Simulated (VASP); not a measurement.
# RbHoBr4 (P6/mmm) in VASP: notebook

The runs below take RbHoBr4 through relaxation of cell and atoms, single point, with PBE.

All numbers are computed with VASP 6.6.1; they aren't measurements. Logs are shortened: lines on timing, memory, paths and dates and some standing lists are left out, and cuts for length are marked.

## 1. The cell of the first run

The structure is hexagonal, space group P6/mmm (No. 191). The conventional cell has a = 4.610 Å, b = 4.610 Å, c = 10.115 Å, α = 90.00°, β = 90.00°, γ = 120.00°. Within 4.7 Å of Rb (site symmetry 6/mmm) lie 12 Br at 3.56 Å and 6 Rb at 4.61 Å. Within 5.1 Å of Ho (site symmetry 6/mmm) lie 12 Br at 3.79 Å and 6 Ho at 4.61 Å and 2 Rb at 5.06 Å. Br (site symmetry 3m) has 3 Br at 2.66 Å and 3 Rb at 3.56 Å within 3.6 Å.

The cell was generated, and may not be a known phase.

## 2. Relaxation of cell and atoms, PBE

INCAR reads:

```
SYSTEM = RbHoBr4
PREC     = Accurate       ! precision mode
ENCUT    = 500            ! plane-wave cutoff, eV
EDIFF    = 1E-7           ! SCF threshold, eV
ISMEAR   = 0              ! smearing method
SIGMA    = 0.1            ! smearing width, eV
LREAL    = .False.        ! projectors in reciprocal space
LASPH    = .True.         ! aspherical terms in the spheres
NELM     = 200            ! most SCF steps
ALGO     = Normal         ! electronic algorithm
ISIF     = 3              ! what is computed and relaxed
LWAVE    = .False.        ! write WAVECAR
LCHARG   = .False.        ! write CHGCAR
GGA      = PE             ! functional
IBRION   = 2              ! ionic algorithm
NSW      = 90             ! ionic steps
EDIFFG   = -0.04          ! ionic threshold
GGA_COMPAT= .False.      
NELMIN   = 4            
LMAXMIX  = 6              ! l up to which the mixer works
```

KPOINTS reads:

```
Automatic mesh
0
Gamma
  6 6 2
  0 0 0
```

POSCAR reads:

```
RbHoBr4
1.0
    4.6104821400      0.0000000000      0.0000000000
   -2.3052410700      3.9927946500      0.0000000000
    0.0000000000      0.0000000000     10.1145178000
Rb Ho Br
1 1 4
Direct
    0.0000000000      0.0000000000      0.0000000000
    0.0000000000      0.0000000000      0.5000000000
    0.3333333300      0.6666666700      0.7664294200
    0.3333333300      0.6666666700      0.2335705800
    0.6666666700      0.3333333300      0.7664294200
    0.6666666700      0.3333333300      0.2335705800
```

Potentials or basis: VASP PAW PBE potentials, release 64 (Rb_sv, Ho_3, Br), 4f in core.

The run is started by

```console
cat potpaw_PBE.64/Rb_sv/POTCAR potpaw_PBE.64/Ho_3/POTCAR potpaw_PBE.64/Br/POTCAR > POTCAR
mpirun -np 1 vasp_std > vasp.out
```

OUTCAR:

```text
SYSTEM = RbHoBr4
   PREC = Accurate
   ENCUT = 500
   EDIFF = 1E-7
   ISMEAR = 0
   LREAL = .False.
   LASPH = .True.
   NELM = 200
   ISIF = 3
   GGA = PE
   IBRION = 2
   NSW = 90
   EDIFFG = -0.04
   NELMIN = 4

 ion  position               nearest neighbor table
   1  0.000  0.000  0.000-   3 3.56   4 3.56   5 3.56   6 3.56   3 3.56   4 3.56   5 3.56   6 3.56
                             5 3.56   6 3.56   3 3.56   4 3.56
   2  0.000  0.000  0.500-
   3  0.333  0.667  0.766-   5 2.66   5 2.66   5 2.66   1 3.56   1 3.56   1 3.56
   4  0.333  0.667  0.234-   6 2.66   6 2.66   6 2.66   1 3.56   1 3.56   1 3.56
   5  0.667  0.333  0.766-   3 2.66   3 2.66   3 2.66   1 3.56   1 3.56   1 3.56
   6  0.667  0.333  0.234-   4 2.66   4 2.66   4 2.66   1 3.56   1 3.56   1 3.56

  LATTYP: Found a hexagonal cell.
 ALAT       =     4.6104821400
 C/A-ratio  =     2.1938091273

  Lattice vectors:

 A1 = (   4.6104821400,   0.0000000000,   0.0000000000)
 A2 = (  -2.3052410700,   3.9927946500,   0.0000000000)
 A3 = (   0.0000000000,   0.0000000000,  10.1145178000)

Analysis of symmetry for initial positions (statically):
=====================================================================
 Subroutine PRICEL returns:
 Original cell was already a primitive cell.

 Routine SETGRP: Setting up the symmetry group for a
 hexagonal supercell.

 Subroutine GETGRP returns: Found 24 space group operations
 (whereof 24 operations were pure point group operations)
 out of a pool of 24 trial point group operations.

The static configuration has the point symmetry D_6h.

Analysis of symmetry for dynamics (positions and initial velocities):
=====================================================================
 Subroutine PRICEL returns:
 Original cell was already a primitive cell.

 Routine SETGRP: Setting up the symmetry group for a
 hexagonal supercell.

 Subroutine GETGRP returns: Found 24 space group operations
 (whereof 24 operations were pure point group operations)
 out of a pool of 24 trial point group operations.

The dynamic configuration has the point symmetry D_6h.

 Subroutine INISYM returns: Found 24 space group operations
 (whereof 24 operations are pure point group operations),
 and found     1 'primitive' translations

----------------------------------------------------------------------------------------

                                     Primitive cell

  volume of cell :     186.1952

  direct lattice vectors                    reciprocal lattice vectors
     4.610482140  0.000000000  0.000000000     0.216897055  0.125225574  0.000000000
    -2.305241070  3.992794650  0.000000000     0.000000000  0.250451147  0.000000000
     0.000000000  0.000000000 10.114517800     0.000000000  0.000000000  0.098867788

  length of vectors
     4.610482140  4.610482134 10.114517800     0.250451147  0.250451147  0.098867788

  position of ions in fractional coordinates (direct lattice)
     0.000000000  0.000000000  0.000000000
     0.000000000  0.000000000  0.500000000
     0.333333330  0.666666670  0.766429420
     0.333333330  0.666666670  0.233570580
     0.666666670  0.333333330  0.766429420
     0.666666670  0.333333330  0.233570580

  ion indices of the primitive-cell ions
   primitive index   ion index
                 1           1
                 2           2
                 3           3
                 4           4
                 5           5
                 6           6

----------------------------------------------------------------------------------------

 KPOINTS: Automatic mesh

Automatic generation of k-mesh.
 Grid dimensions read from file:
 generate k-points for:    6    6    2

 Generating k-lattice:

  Cartesian coordinates                     Fractional coordinates (reciprocal lattice)
     0.036149509  0.020870929  0.000000000     0.166666667  0.000000000  0.000000000
     0.000000000  0.041741858  0.000000000     0.000000000  0.166666667  0.000000000
     0.000000000  0.000000000  0.049433894     0.000000000  0.000000000  0.500000000

  Length of vectors
     0.041741858  0.041741858  0.049433894

  Shift w.r.t. Gamma in fractional coordinates (k-lattice)
     0.000000000  0.000000000  0.000000000

 Subroutine IBZKPT returns following result:
 ===========================================

 Found     14 irreducible k-points:

 Following reciprocal coordinates:
            Coordinates               Weight
  0.000000  0.000000  0.000000      1.000000
  0.166667 -0.000000  0.000000      6.000000
  0.333333  0.000000  0.000000      6.000000
  0.500000 -0.000000  0.000000      3.000000
  0.166667  0.166667  0.000000      6.000000
  0.333333  0.166667  0.000000     12.000000
  0.333333  0.333333  0.000000      2.000000
  0.000000  0.000000  0.500000      1.000000
  0.166667 -0.000000  0.500000      6.000000
  0.333333  0.000000  0.500000      6.000000
  0.500000 -0.000000  0.500000      3.000000
  0.166667  0.166667  0.500000      6.000000
  0.333333  0.166667  0.500000     12.000000
  0.333333  0.333333  0.500000      2.000000
   k-points           NKPTS =     14   k-points in BZ     NKDIM =     14   number of bands    NBANDS=     27
   number of dos      NEDOS =    301   number of ions     NIONS =      6
   total plane-waves  NPLWV = 103680
   dimension x,y,z NGX =    36 NGY =   36 NGZ =   80
   dimension x,y,z NGXF=    72 NGYF=   72 NGZF=  160
   ions per type =               1   1   4
   NGX,Y,Z   is equivalent  to a cutoff of  12.98, 12.98, 13.15 a.u.
   NGXF,Y,Z  is equivalent  to a cutoff of  25.96, 25.96, 26.30 a.u.
 SYSTEM =  RbHoBr4
   PREC   = accura    normal or accurate (medium, high low for compatibility)
   ISTART =      0    job   : 0-new  1-cont  2-samecut
   ICHARG =      2    charge: 1-file 2-atom 10-const
   ISPIN  =      1    spin polarized calculation?
   LNONCOLLINEAR =      F non collinear calculations
   LSORBIT =      F    spin-orbit coupling
   LASPH  =      T    aspherical Exc in radial PAW
   ENCUT  =  500.0 eV  36.75 Ry    6.06 a.u.   8.41  8.41 18.44*2*pi/ulx,y,z
   NELM   =    200;   NELMIN=  4; NELMDL= -5     # of ELM steps
   EDIFF  = 0.1E-06   stopping-criterion for ELM
   LREAL  =      F    real-space projection
   EDIFFG = -.4E-01   stopping-criterion for IOM
   NSW    =     90    number of steps for IOM
   IBRION =      2    ionic relax: 0-MD 1-quasi-New 2-CG
   NFREE  =      1    steps in history (QN), initial steepest desc. (CG)
   ISIF   =      3    stress and relaxation
   ISYM   =      2    0-nonsym 1-usesym 2-fastsym
   POTIM  = 0.5000    time-step for ionic-motion
   TEBEG  =    0.0;   TEEND  =   0.0 temperature during run
   PSTRESS=    0.0 pullay stress
   NELECT =      46.0000    total number of electrons
   NUPDOWN=      -1.0000    fix difference up-down
   EMIN   =  10.00;   EMAX   =-10.00  energy-range for DOS
   EFERMI =   0.00;   METHOD = LEGACY
   ISMEAR =     0;   SIGMA  =   0.10  broadening in eV -4-tet -1-fermi 0-gaus
   EFERMI_NEDOS =   21; number of points for ismear=-14 and -15
   IALGO  =     38    algorithm
   IMIX   =      4    mixing-type and parameters
     AMIX     =   0.40;   BMIX     =  1.00
     AMIX_MAG =   1.60;   BMIX_MAG =  1.00
  volume/ion in A,a.u.               =      31.03       209.42
  Fermi-wavevector in a.u.,A,eV,Ry     =   1.027238  1.941199 14.357124  1.055219
  Thomas-Fermi vector in A             =   2.161173
   LORBIT       =      0    0 simple, 1 ext, 2 COOP (PROOUT), +10 PAW based schemes
   GGA     = PE    functional components
   LHFCALC =     F    Hartree Fock is set to
   AEXX    =    0.0000 exact exchange contribution
   IVDW    =     0    specifies the selected vdW correction
   LEPSILON=     F    determine dielectric tensor
   LRPA    =     F    only Hartree local field effects (RPA)
 conjugate gradient relaxation of ions
 non-spin polarized calculation
 Gauss-broadening in eV      SIGMA  =   0.10
  energy-cutoff  :      500.00
  volume of cell :      186.20
 maximum number of plane-waves:      4795
 NGX is ok and might be reduce to    36

--------------------------------------- Ionic step        1  -------------------------------------------

 number of electron      45.9999998 magnetization

 Free energy of the ion-electron system (eV)
  ---------------------------------------------------
  ext. energy  EPLUGINS =         0.00000000
  ---------------------------------------------------
  free energy    TOTEN  =       -11.89266292 eV

  energy without entropy =      -11.86991734  energy(sigma->0) =      -11.88129013

------------------------ aborting loop because EDIFF is reached ----------------------------------------

  FORCE on cell =-STRESS in cart. coord.  units (eV):
  Direction    XX          YY          ZZ          XY          YZ          ZX
  --------------------------------------------------------------------------------------
  -------------------------------------------------------------------------------------
  Total       14.7332938     14.7332937     -3.7804725      0.0000000     -0.0000000      0.0000000
  in kB      126.7774255    126.7774251    -32.5303076      0.0000000     -0.0000000      0.0000000
  external PRESSURE =      73.6748477 kB  Pullay stress =       0.0000000 kB
[... 101 lines left out ...]
  FREE ENERGIE OF THE ION-ELECTRON SYSTEM (eV)
  ---------------------------------------------------
  free  energy   TOTEN  =       -14.5482719150 eV

  energy  without entropy=      -14.5304221432  energy(sigma->0) =      -14.53934703

[... ionic steps 4 to 14 ...]

--------------------------------------- Ionic step       15  -------------------------------------------

 number of electron      45.9999990 magnetization

------------------------ aborting loop because EDIFF is reached ----------------------------------------

  FORCE on cell =-STRESS in cart. coord.  units (eV):
  Direction    XX          YY          ZZ          XY          YZ          ZX
  --------------------------------------------------------------------------------------
  -------------------------------------------------------------------------------------
  Total       -0.0214340     -0.0214340      0.2755681      0.0000000      0.0000000      0.0000000
  in kB       -0.1781246     -0.1781246      2.2900796      0.0000000      0.0000000      0.0000000
  external PRESSURE =       0.6446101 kB  Pullay stress =       0.0000000 kB
[... 65 lines left out ...]
  energy  without entropy=      -17.9037988298  energy(sigma->0) =      -17.90492660

--------------------------------------- Ionic step       17  -------------------------------------------

 number of electron      45.9999989 magnetization

 Free energy of the ion-electron system (eV)
  ---------------------------------------------------
  ext. energy  EPLUGINS =         0.00000000
  ---------------------------------------------------
  free energy    TOTEN  =       -17.90660835 eV

  energy without entropy =      -17.90440394  energy(sigma->0) =      -17.90550614

 E-fermi :   2.2998     XC(G=0):  -8.4047

 val. band max:        2.2165340778   @ k =   0.3333   0.3333   0.0000
 cond. band min:       2.3133453234   @ k =   0.0000   0.0000   0.0000
 fundamental gap:      0.0968112457
 Fermi energy:         2.2998211440

 k-point     1 :       0.0000    0.0000    0.0000
  band No.  band energies     occupation
      1     -25.1708      2.00000
      2     -24.4280      2.00000
      3     -24.2256      2.00000
      4     -24.2256      2.00000
      5     -13.4388      2.00000
      6     -13.0751      2.00000
[... 442 lines left out ...]
  FREE ENERGIE OF THE ION-ELECTRON SYSTEM (eV)
  ---------------------------------------------------
  free  energy   TOTEN  =       -17.9066083467 eV

  energy  without entropy=      -17.9044039373  energy(sigma->0) =      -17.90550614

 reached required accuracy - stopping structural energy minimisation
```

Run time: 28 min. Hardware: 1 thread of AMD EPYC 7R13 (Zen 3), shared host; peak memory 0.35 GiB.

Results:

* Free energy: -17.9066 eV
* Relaxed volume: 32.20 Å³/atom
* Relaxed cell: a = 5.244 Å, b = 5.244 Å, c = 8.111 Å, α = 90.00°, β = 90.00°, γ = 120.00°
* Space group after relaxing (to 0.1 Å): P6/mmm (No. 191)
* Energy gained by relaxing: 1002.3 meV/atom
* Ionic steps: 17
* Pressure after relaxing: 0.1 GPa
* Largest force after relaxing: 0.004 eV/Å
* Band gap on the k mesh: 0.10 eV (least direct gap 0.56 eV)

Forces in eV/Å, atoms in the order of the input:
```
Rb   0.000  0.000  0.000
Ho   0.000  0.000  0.000
Br   0.000  0.000 -0.004
Br   0.000  0.000  0.004
Br   0.000  0.000 -0.004
Br   0.000  0.000  0.004
```

The path:
| step | energy change (eV) | largest force (eV/Å) | pressure (GPa) | volume (Å³) |
| --- | --- | --- | --- | --- |
| 1 | 0.0000 | 0.3628 | 7.37 | 186.20 |
| 2 | -2.2042 | 0.8676 | -0.60 | 225.84 |
| 3 | -2.6556 | 1.0592 | -2.76 | 248.84 |
| 4 | -2.7077 | 1.0643 | -3.32 | 258.19 |
| 5 | -3.9341 | 0.9576 | -4.45 | 242.73 |
| 6 | -4.0309 | 0.8910 | -4.58 | 238.79 |
| 7 | -5.3179 | 0.7941 | -1.95 | 190.41 |
| 8 | -5.4491 | 0.6414 | 0.53 | 174.22 |
| 9 | -5.6655 | 0.6075 | 1.26 | 173.98 |
| 10 | -5.7096 | 0.6037 | 2.01 | 173.60 |
| 11 | -5.8659 | 0.4575 | 0.78 | 181.14 |
| 12 | -5.9728 | 0.2488 | -0.65 | 193.26 |
| 13 | -5.9765 | 0.2102 | -0.87 | 195.68 |
| 14 | -6.0076 | 0.0817 | -0.31 | 193.90 |
| 15 | -6.0134 | 0.0064 | 0.06 | 192.79 |
| 16 | -6.0134 | 0.0109 | 0.09 | 192.73 |
| 17 | -6.0139 | 0.0038 | 0.07 | 193.20 |

Final structure:
```cif
data_structure
_symmetry_space_group_name_H-M 'P 1'
_symmetry_Int_Tables_number 1
_cell_length_a 5.2444
_cell_length_b 5.2444
_cell_length_c 8.1111
_cell_angle_alpha 90.000
_cell_angle_beta 90.000
_cell_angle_gamma 120.000
_cell_volume 193.20
loop_
_atom_site_label
_atom_site_type_symbol
_atom_site_fract_x
_atom_site_fract_y
_atom_site_fract_z
_atom_site_occupancy
Rb1 Rb 0.00000 0.00000 0.00000 1
Ho1 Ho 0.00000 0.00000 0.50000 1
Br1 Br 0.33333 0.66667 0.70335 1
Br2 Br 0.33333 0.66667 0.29665 1
Br3 Br 0.66667 0.33333 0.70335 1
Br4 Br 0.66667 0.33333 0.29665 1
```

Levels at points of the mesh, in eV from the valence-band top:
| k point | band 21 | band 22 | band 23 | band 24 | band 25 | band 26 |
| --- | --- | --- | --- | --- | --- | --- |
| (0.00, 0.00, 0.00) | -1.88 | -1.88 | -0.89 | 0.10 | 1.67 | 1.74 |
| (0.50, 0.00, 0.00) | -1.47 | -1.20 | -0.46 | 0.74 | 1.66 | 1.81 |
| (0.00, 0.00, 0.50) | -1.94 | -1.94 | -1.08 | 0.51 | 1.82 | 1.82 |
| (0.50, 0.00, 0.50) | -1.61 | -1.19 | -0.49 | 1.01 | 1.74 | 1.79 |

Caveat: a cell axis changed by over 15 % at a fixed basis, so the end point is rough; spin-orbit coupling is left out, which moves the levels of the heavy elements; the 4f electrons are frozen in the core, so they carry no moment and show no levels. Spin polarisation is off, so any magnetic state and its effect on volume and gap are missing.

## 3. Single point, PBE

This run uses another cell than the first one, of 32.37 Å³/atom.

INCAR reads:

```
SYSTEM = RbHoBr4
ALGO = Normal
EDIFF = 1E-6
ENCUT = 500
GGA = PE
GGA_COMPAT = .False.
ISIF = 2
ISMEAR = 0
LASPH = .True.
LCHARG = .False.
LMAXMIX = 6
LREAL = .False.
LWAVE = .False.
NBANDS = 32
NELM = 200
PREC = Accurate
SIGMA = 0.01
```

KPOINTS reads:

```
k-points
0
Gamma
  12 12 6
  0 0 0
```

POSCAR reads:

```
RbHoBr4
1.0
    5.2521165743      0.0000000000      0.0000000000
   -2.6260582871      4.5484663770      0.0000000000
    0.0000000000      0.0000000000      8.1292703498
Rb Ho Br
1 1 4
Direct
    0.0000000000      0.0000000000      0.0000000000
    0.0000000000      0.0000000000      0.5000000000
    0.3333333333      0.6666666667      0.7029490538
    0.3333333333      0.6666666667      0.2970509462
    0.6666666667      0.3333333333      0.7029490538
    0.6666666667      0.3333333333      0.2970509462
```

Potentials or basis: VASP PAW PBE potentials, release 64 (Rb_sv, Ho_3, Br), 4f in core.

The run is started by

```console
cat potpaw_PBE.64/Rb_sv/POTCAR potpaw_PBE.64/Ho_3/POTCAR potpaw_PBE.64/Br/POTCAR > POTCAR
mpirun -np 1 vasp_std > vasp.out
```

Wall time 11 min (1 thread of AMD EPYC 7R13 (Zen 3), shared host); peak memory 0.54 GiB.

It converged, with:

* Free energy: -17.9157 eV
* Pressure: 0.0 GPa
* Band gap on the k mesh: 0.09 eV (least direct gap 0.56 eV)

Forces in eV/Å, atoms in the order of the input:
```
Rb   0.000  0.000  0.000
Ho   0.000  0.000  0.000
Br   0.000  0.000 -0.002
Br   0.000  0.000  0.002
Br   0.000  0.000 -0.002
Br   0.000  0.000  0.002
```

Levels at points of the mesh, in eV from the valence-band top:
```
           k point  band 21  band 22  band 23  band 24  band 25  band 26
(0.00, 0.00, 0.00)    -1.87    -1.87    -0.88     0.09     1.67     1.73
(0.50, 0.00, 0.00)    -1.46    -1.20    -0.46     0.74     1.65     1.80
(0.00, 0.00, 0.50)    -1.93    -1.93    -1.07     0.50     1.81     1.81
(0.50, 0.00, 0.50)    -1.60    -1.18    -0.48     1.00     1.73     1.78
```

Caveat: spin-orbit coupling is left out, which moves the levels of the heavy elements; the 4f electrons are frozen in the core, so they carry no moment and show no levels. Spin polarisation is off, so any magnetic state and its effect on volume and gap are missing.
